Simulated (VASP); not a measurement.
# Zr7B8 (a cell with a defect) in VASP: notebook, part 2 of 2

VASP 6.6.1.

## Step 4: Single point, PBE

Input file INCAR:

```
PREC     = Accurate       # precision mode
ENCUT    = 420            # plane-wave cutoff, eV
EDIFF    = 1E-6           # SCF threshold, eV
ISMEAR   = 0              # smearing method
SIGMA    = 0.1            # smearing width, eV
LREAL    = F              # projectors in reciprocal space
LASPH    = T              # aspherical terms in the spheres
NELM     = 120            # most SCF steps
ALGO     = Normal         # electronic algorithm
ISIF     = 2              # what is computed and relaxed
LWAVE    = F              # write WAVECAR
LCHARG   = T              # write CHGCAR
GGA      = PE             # functional
LELF     = T              # ELF
LVHAR    = T            
NBANDS   = 67             # bands
GGA_COMPAT= F
```

Input file KPOINTS:

```
regular mesh
0
Gamma
  3 3 3
```

Input file POSCAR:

```
Zr7B8
1.0
    0.0000000000      4.6910940000      4.6910940000
    4.6910940000      0.0000000000      4.6910940000
    4.6910940000      4.6910940000      0.0000000000
Zr B
7 8
Direct
    0.0386762661     -0.0993759665      0.1548653683
   -0.1633964274      0.0500836265      0.6588838339
   -0.0763262258      0.4745071192      0.1118569570
    0.0254949059      0.3740679679      0.6446438720
    0.4709337523     -0.0793696524      0.5770437557
    0.4722212985      0.4417117841     -0.0021224260
    0.3720361391      0.5496546221      0.5010292908
    0.3805855308      0.0551578161      0.1450931275
    0.3129814708      0.1684817017      0.8861511835
    0.4990350865      0.8594646579     -0.0361219579
    0.1560009243      0.7544766743      0.8390718668
    0.6566808297      0.2184011874      0.2867464391
    0.6893022182      0.5188626576      0.5397799532
    0.6503370003      1.0218366974      0.1412602263
    0.7536720646      0.6883745028      0.7984878367
```

Potentials or basis: VASP PAW PBE potentials, release 64 (Zr_sv, B).

Run with:

```sh
$ cat potpaw_PBE.64/Zr_sv/POTCAR potpaw_PBE.64/B/POTCAR > POTCAR
$ mpirun -np 1 vasp_std > vasp.out
```

OUTCAR:

```text
PREC = Accurate
   ENCUT = 420
   EDIFF = 1E-6
   ISMEAR = 0
   LREAL = F
   LASPH = T
   NELM = 120
   ISIF = 2
   GGA = PE

 ion  position               nearest neighbor table
   1  0.039  0.901  0.155-  14 2.32  11 2.36  12 2.43   9 2.54  10 2.58   8 2.88   6 3.17   7 3.19
                             4 3.27   5 3.37   3 3.37   4 3.38   2 3.39   5 3.44   3 3.44   2 3.66
   2  0.837  0.050  0.659-  15 2.35  11 2.41  10 2.54  13 2.55  14 2.74  12 2.76   9 2.86   4 2.93
                             3 3.28   5 3.28   7 3.33   1 3.39   6 3.43   3 3.46   7 3.56   5 3.65
   3  0.924  0.475  0.112-  15 2.32  11 2.41  12 2.52  13 2.55   9 2.64  10 2.91   8 2.93   4 3.17
                             7 3.21   6 3.24   2 3.28   1 3.37   1 3.44   2 3.46   6 3.56   7 3.60
   4  0.025  0.374  0.645-  13 2.26  15 2.27   9 2.52   7 2.63   2 2.93   5 3.02   6 3.16   3 3.17
                             1 3.27   1 3.38   3 3.60   5 3.68   6 3.75
   5  0.471  0.921  0.577-  11 2.31  12 2.32  14 2.38  15 2.38  13 2.39  10 2.48   9 2.74   8 2.83
                             6 3.00   4 3.02   7 3.15   2 3.28   1 3.37   1 3.44   2 3.65   6 3.66
   6  0.472  0.442  0.998-  12 2.25  14 2.29  11 2.34  15 2.52   8 2.52  13 2.53  10 2.76   9 3.00
                             5 3.00   4 3.16   1 3.17   3 3.24   7 3.34   2 3.43   7 3.43   3 3.56
   7  0.372  0.550  0.501-  13 2.14   9 2.57  12 2.59  11 2.61   4 2.63   8 2.99  10 3.01   5 3.15
                             1 3.19   3 3.21   2 3.33   6 3.34   6 3.43   2 3.56   3 3.60   5 3.69
   8  0.381  0.055  0.145-  14 1.68   9 1.69  10 1.83   6 2.52   5 2.83   1 2.88   3 2.93   7 2.99

   9  0.313  0.168  0.886-   8 1.69  10 1.74   4 2.52   1 2.54   7 2.57   3 2.64   5 2.74   2 2.86
                             6 3.00
  10  0.499  0.859  0.964-  15 1.68   9 1.74   8 1.83   5 2.48   2 2.54   1 2.58   6 2.76   3 2.91
                             7 3.01
  11  0.156  0.754  0.839-   5 2.31   6 2.34   1 2.36   2 2.41   3 2.41   7 2.61
  12  0.657  0.218  0.287-  14 2.00   6 2.25   5 2.32   1 2.43   3 2.52   7 2.59   2 2.76
  13  0.689  0.519  0.540-   7 2.14   4 2.26   5 2.39   6 2.53   2 2.55   3 2.55
  14  0.650  0.022  0.141-   8 1.68  12 2.00   6 2.29   1 2.32   5 2.38   2 2.74
  15  0.754  0.688  0.798-  10 1.68   4 2.27   3 2.32   2 2.35   5 2.38   6 2.52

  LATTYP: Found a face centered cubic cell.
 ALAT       =     9.3821880000

  Lattice vectors:

 A1 = (   0.0000000000,   4.6910940000,   4.6910940000)
 A2 = (   4.6910940000,   0.0000000000,   4.6910940000)
 A3 = (   4.6910940000,   4.6910940000,   0.0000000000)

Analysis of symmetry for initial positions (statically):
=====================================================================
 Subroutine PRICEL returns:
 Original cell was already a primitive cell.

 Routine SETGRP: Setting up the symmetry group for a
 face centered cubic supercell.

 Subroutine GETGRP returns: Found  1 space group operations
 (whereof  1 operations were pure point group operations)
 out of a pool of 48 trial point group operations.

The static configuration has the point symmetry C_1 .

Analysis of symmetry for dynamics (positions and initial velocities):
=====================================================================
 Subroutine PRICEL returns:
 Original cell was already a primitive cell.

 Routine SETGRP: Setting up the symmetry group for a
 face centered cubic supercell.

 Subroutine GETGRP returns: Found  1 space group operations
 (whereof  1 operations were pure point group operations)
 out of a pool of 48 trial point group operations.

The dynamic configuration has the point symmetry C_1 .

 Subroutine INISYM returns: Found  1 space group operations
 (whereof  1 operations are pure point group operations),
[... 108 lines left out ...]
   LASPH  =      T    aspherical Exc in radial PAW
   ENCUT  =  420.0 eV  30.87 Ry    5.56 a.u.  11.09 11.09 11.09*2*pi/ulx,y,z
   NELM   =    120;   NELMIN=  2; NELMDL= -5     # of ELM steps
   EDIFF  = 0.1E-05   stopping-criterion for ELM
   LREAL  =      F    real-space projection
   EDIFFG = 0.1E-04   stopping-criterion for IOM
   NSW    =      0    number of steps for IOM
   IBRION =     -1    ionic relax: 0-MD 1-quasi-New 2-CG
   NFREE  =      0    steps in history (QN), initial steepest desc. (CG)
   ISIF   =      2    stress and relaxation
   ISYM   =      2    0-nonsym 1-usesym 2-fastsym
   POTIM  = 0.5000    time-step for ionic-motion
   TEBEG  =    0.0;   TEEND  =   0.0 temperature during run
   PSTRESS=    0.0 pullay stress
   NELECT =     108.0000    total number of electrons
   NUPDOWN=      -1.0000    fix difference up-down
   EMIN   =  10.00;   EMAX   =-10.00  energy-range for DOS
   EFERMI =   0.00;   METHOD = LEGACY
   ISMEAR =     0;   SIGMA  =   0.10  broadening in eV -4-tet -1-fermi 0-gaus
   EFERMI_NEDOS =   21; number of points for ismear=-14 and -15
   IALGO  =     38    algorithm
   IMIX   =      4    mixing-type and parameters
     AMIX     =   0.40;   BMIX     =  1.00
     AMIX_MAG =   1.60;   BMIX_MAG =  1.00
  volume/ion in A,a.u.               =      13.76        92.89
  Fermi-wavevector in a.u.,A,eV,Ry     =   1.319062  2.492666 23.673119  1.739925
  Thomas-Fermi vector in A             =   2.448987
   LORBIT       =      0    0 simple, 1 ext, 2 COOP (PROOUT), +10 PAW based schemes
   GGA     = PE    functional components
   LHFCALC =     F    Hartree Fock is set to
   AEXX    =    0.0000 exact exchange contribution
   IVDW    =     0    specifies the selected vdW correction
   LEPSILON=     F    determine dielectric tensor
   LRPA    =     F    only Hartree local field effects (RPA)
 non-spin polarized calculation
 Gauss-broadening in eV      SIGMA  =   0.10
  energy-cutoff  :      420.00
  volume of cell :      206.47
 maximum number of plane-waves:      4056
 NGX is ok and might be reduce to    48
   NGX = 23   NGY = 23   NGZ = 23

 number of electron     108.0000001 magnetization

 Free energy of the ion-electron system (eV)
  ---------------------------------------------------
  ext. energy  EPLUGINS =         0.00000000
  ---------------------------------------------------
  free energy    TOTEN  =      -116.12113064 eV

  energy without entropy =     -116.08195149  energy(sigma->0) =     -116.10154107

 E-fermi :   8.6569     XC(G=0): -11.5876

 val. band max:        8.6433097507   @ k =  -0.3333   0.3333   0.0000
 cond. band min:       8.6613017788   @ k =   0.0000   0.3333   0.0000
 fundamental gap:      0.0179920281
 Fermi energy:         8.6568561052

 k-point     1 :       0.0000    0.0000    0.0000
  band No.  band energies     occupation
      1     -39.8972      2.00000
      2     -39.8074      2.00000
      3     -39.6996      2.00000
      4     -39.6550      2.00000
      5     -39.4419      2.00000
      6     -39.4270      2.00000
[... 955 lines left out ...]
     65      11.5366      0.00000
     66      11.5991      0.00000
 [bands above 66 left out]

------------------------ aborting loop because EDIFF is reached ----------------------------------------

  FORCE on cell =-STRESS in cart. coord.  units (eV):
  Direction    XX          YY          ZZ          XY          YZ          ZX
  --------------------------------------------------------------------------------------
  -------------------------------------------------------------------------------------
  Total       -7.4629462     14.3234074     10.9437259     -1.9480166      3.1988439      2.8530375
  in kB      -57.9119903    111.1487351     84.9226210    -15.1164854     24.8228263     22.1393907
  external PRESSURE =      46.0531219 kB  Pullay stress =       0.0000000 kB

 VOLUME and BASIS-vectors are now :
 -----------------------------------------------------------------------------
  energy-cutoff  :      420.00
  volume of cell :      206.47
      direct lattice vectors                 reciprocal lattice vectors
     0.000000000  4.691094000  4.691094000    -0.106584946  0.106584946  0.106584946
     4.691094000  0.000000000  4.691094000     0.106584946 -0.106584946  0.106584946
     4.691094000  4.691094000  0.000000000     0.106584946  0.106584946 -0.106584946

 POSITION                                       TOTAL-FORCE (eV/Angst)
 -----------------------------------------------------------------------------------
      4.95140      0.90792      4.40635         0.029747      0.087921      0.485464
      3.32583      7.01547      4.15953         0.702783     -0.148001     -0.946616
      2.75069      4.85777      6.55900         0.300978      0.203696      0.058284
      4.77887      3.14368      1.87439        -0.128989     -0.176370      0.523702
      7.02573      4.91616      6.52796         0.440369     -0.875059      0.482379
      6.75325      6.89637      4.28735         0.061296     -0.278252      0.073177
      4.92886      4.09563      4.32374         0.024009     -0.465605     -0.324362
      0.93940      2.46601      2.04411        -0.167937      0.171717     -0.661762
      4.94738      5.62524      2.25859        -0.024102     -0.679874      0.296622
      8.55347      6.86266      6.37285        -0.188170      0.677371     -0.727731
      7.47549      4.66798      4.27114         0.082358     -0.862774     -0.016532
      2.36969      4.42571      4.10509        -0.149835      1.372004      0.403365
      4.96619      5.76574      5.66761        -0.915104      0.615325      0.427862
      0.76510      3.71346      3.15323        -0.278727      0.525788      0.091446
      6.97501      7.28133      6.76478         0.211324     -0.167888     -0.165299
 -----------------------------------------------------------------------------------
    total drift:                                0.000191      0.000056      0.000267

  FREE ENERGIE OF THE ION-ELECTRON SYSTEM (eV)
  ---------------------------------------------------
  free  energy   TOTEN  =      -116.1211306420 eV

  energy  without entropy=     -116.0819514928  energy(sigma->0) =     -116.10154107
```

Wall time 7.9 min (1 thread of Intel Xeon 8259CL, shared host); peak memory 0.37 GiB.

What came out:

```
Free energy            : -116.1211 eV
Pressure               : 4.6 GPa
Largest force          : 1.438 eV/Å
Band gap on the k mesh : 0.02 eV
```

Forces on the atoms (eV/Å):
```
Zr   0.030  0.088  0.485
Zr   0.703 -0.148 -0.947
Zr   0.301  0.204  0.058
Zr  -0.129 -0.176  0.524
Zr   0.440 -0.875  0.482
Zr   0.061 -0.278  0.073
Zr   0.024 -0.466 -0.324
B   -0.168  0.172 -0.662
B   -0.024 -0.680  0.297
B   -0.188  0.677 -0.728
B    0.082 -0.863 -0.017
B   -0.150  1.372  0.403
B   -0.915  0.615  0.428
B   -0.279  0.526  0.091
B    0.211 -0.168 -0.165
```

Stress tensor (GPa, compression positive):
```
-5.79 -1.51  2.21
-1.51 11.11  2.48
 2.21  2.48  8.49
```

Levels at points of the mesh, in eV from the valence-band top:
```csv
k point,band 50,band 51,band 52,band 53,band 54,band 55,band 56,band 57,band 58,band 59
"(0.00, 0.00, 0.00)",-1.01,-0.68,-0.57,-0.32,-0.14,0.08,0.27,0.40,0.92,1.12
```

## Step 5: Single point, PBE

Input file INCAR:

```
SYSTEM = Zr7B8
PREC = Accurate
ENCUT = 420
EDIFF = 1E-6
ISMEAR = 0
SIGMA = 0.1
LREAL = .False.
LASPH = .True.
NELM = 120
ALGO = Normal
ISIF = 2
LWAVE = .False.
LCHARG = .True.
GGA = PE
LELF = .True.
LVHAR = .True.
NBANDS = 67
GGA_COMPAT = .False.
```

Input file KPOINTS:

```
Automatic mesh
0
Gamma
  3 3 3
  0 0 0
```

Input file POSCAR:

```
Zr7B8
1.0
    0.0000000000      4.6910940000      4.6910940000
    4.6910940000      0.0000000000      4.6910940000
    4.6910940000      4.6910940000      0.0000000000
Zr B
7 8
Direct
   -0.0142071338      0.0617561703      0.0278278372
   -0.3287185249      0.0012271125      0.8354932773
    0.0080345864      0.4872714126      0.0992951751
   -0.0370515918      0.6065151327      0.5635469040
    0.3971454207      0.0426556151      0.5250554561
    0.4549424932      0.4623111368     -0.0556430973
    0.5049806079      0.5438406265      0.4179352407
    0.2389562008     -0.0260457369      0.2723944564
    0.2763196602      0.2884249388      0.7810884838
    0.3813699960      0.7938113157      0.0525699336
    0.1376792919      0.8136335575      0.6763248615
    0.8711174835      0.1196117579      0.4089052575
    0.8461789510      0.3264068040      0.5684705956
    0.6943242877      0.8826432598      0.2229436247
    0.6838866371      0.5917396880      0.9762992385
```

Run with:

```sh
$ cat potpaw_PBE.64/Zr_sv/POTCAR potpaw_PBE.64/B/POTCAR > POTCAR
$ mpirun -np 1 vasp_std > vasp.out
```

Run time: 7.3 min. Hardware: 1 thread of Intel Xeon 8259CL, shared host; peak memory 0.36 GiB.

It converged, with:

```
Free energy            : -114.8154 eV
Pressure               : 1.6 GPa
Largest force          : 1.696 eV/Å
Band gap on the k mesh : zero (bands 54 and 55 overlap by 0.25 eV)
```

Forces in eV/Å, atoms in the order of the input:
```
Zr   0.024 -0.898  0.671
Zr   1.044  0.233 -1.241
Zr   0.027  0.258  0.438
Zr   0.358 -0.554  0.850
Zr   0.349 -0.589  0.367
Zr  -0.002  0.333  0.647
Zr  -0.261  0.362  0.608
B    0.330 -0.412 -0.994
B   -0.114 -0.680  0.303
B    0.542  0.021 -1.239
B   -0.734 -0.860 -0.019
B    0.025  1.291  0.974
B   -1.347  0.808 -0.640
B   -0.445  0.755 -0.536
B    0.205 -0.068 -0.187
```

Stress tensor (GPa, compression positive):
```
-2.43  0.71 -1.09
 0.71 -1.88  6.09
-1.09  6.09  9.07
```

Levels at points of the mesh, in eV from the Fermi level:
| k point | band 50 | band 51 | band 52 | band 53 | band 54 | band 55 | band 56 | band 57 | band 58 | band 59 |
| --- | --- | --- | --- | --- | --- | --- | --- | --- | --- | --- |
| (0.00, 0.00, 0.00) | -1.09 | -0.82 | -0.70 | -0.41 | -0.07 | 0.25 | 0.30 | 0.60 | 0.94 | 1.18 |

Caveat: the k points lie up to 0.39 Å⁻¹ apart.

## Step 6: The runs side by side

| cell | gap on the mesh (eV) | pressure (GPa) | largest force (eV/Å) |
| --- | --- | --- | --- |
| as given, atomic positions A | none | 2.2 | 0.01 |
| as given, atomic positions B | none | 1.3 | 2.87 |
| as given, atomic positions C | 0.02 | 4.6 | 1.44 |
| as given, atomic positions D | none | 1.6 | 1.70 |

Alike in all rows: task single point; level PBE; potentials or basis VASP PAW PBE potentials, release 64 (Zr_sv, B); no spin polarisation; k mesh 3 × 3 × 3; cutoff (eV) 420; smearing gaussian 0.1 eV.

Caveats: some runs use coarse meshes.

Absolute energies hang on the potentials; compare differences alone.
